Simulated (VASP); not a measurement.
Write the native input for VASP 6.6.1 that does the following.

```
Task                   : relaxation of cell and atoms
Functional             : PBE
Potentials or basis    : VASP PAW PBE potentials, release 64 (Ca_sv, O)
Cutoff                 : 600 eV
k mesh                 : 10 × 10 × 10
Occupations            : gaussian, width 0.02 eV
Spin                   : no spin polarisation
Target pressure        : 50 GPa
Dipole correction      : no
Further INCAR settings : ALGO = Normal; EDIFF = 1e-07; IBRION = 2; EDIFFG = -0.003; NSW = 50; ISIF = 3
```

The structure of CaO lies in POSCAR:

```
CaO
1.0
    0.0000000000      2.2193469123      2.2193469123
    2.2193469123      0.0000000000      2.2193469123
    2.2193469123      2.2193469123      0.0000000000
Ca O
1 1
Direct
    0.0000000000      0.0000000000      0.0000000000
    0.5000000000      0.5000000000      0.5000000000
```

One way to write it, as run:

INCAR

```
SYSTEM = CaO
PREC     = Accurate       ! precision mode
ENCUT    = 600            ! plane-wave cutoff, eV
EDIFF    = 1E-7           ! SCF threshold, eV
ISMEAR   = 0              ! smearing method
SIGMA    = 0.02           ! smearing width, eV
LREAL    = .FALSE.        ! projectors in reciprocal space
LASPH    = .TRUE.         ! aspherical terms in the spheres
NELM     = 120            ! most SCF steps
ALGO     = Normal         ! electronic algorithm
ISIF     = 3              ! what is computed and relaxed
LWAVE    = .FALSE.        ! write WAVECAR
LCHARG   = .FALSE.        ! write CHGCAR
GGA      = PE             ! functional
IBRION   = 2              ! ionic algorithm
NSW      = 50             ! ionic steps
EDIFFG   = -0.003         ! ionic threshold
PSTRESS  = 500.0        
GGA_COMPAT= .FALSE.      
NELMIN   = 4
```

KPOINTS

```
regular mesh
0
G
  10 10 10
  0 0 0
```

Potentials or basis: VASP PAW PBE potentials, release 64 (Ca_sv, O).

The run is started by

```sh
$ cat potpaw_PBE.64/Ca_sv/POTCAR potpaw_PBE.64/O/POTCAR > POTCAR
$ mpirun -np 1 vasp_std > vasp.out
```

Results of the run:

```yaml
Relaxed_volume: 10.86 Å³/atom
Relaxed_cell: a = 3.132 Å, b = 3.132 Å, c = 3.132 Å, α = 60.00°, β = 60.00°, γ = 60.00°
Space_group_after_relaxing_to_0.1_Å: Fm-3m (No. 225)
Energy_change_on_relaxing_the_run_minimises_the_enthalpy: +22.4 meV/atom
Ionic_steps: 3
Pressure_after_relaxing: 50.0 GPa
Band_gap_on_the_k_mesh: 3.39 eV (least direct gap 3.64 eV)
```

Caveat: the cell is relaxed towards a set pressure, so the run minimises the enthalpy, not the energy.

It took 44 s on 1 thread of Intel Xeon 8481C (shared host), peak memory 0.17 GiB.
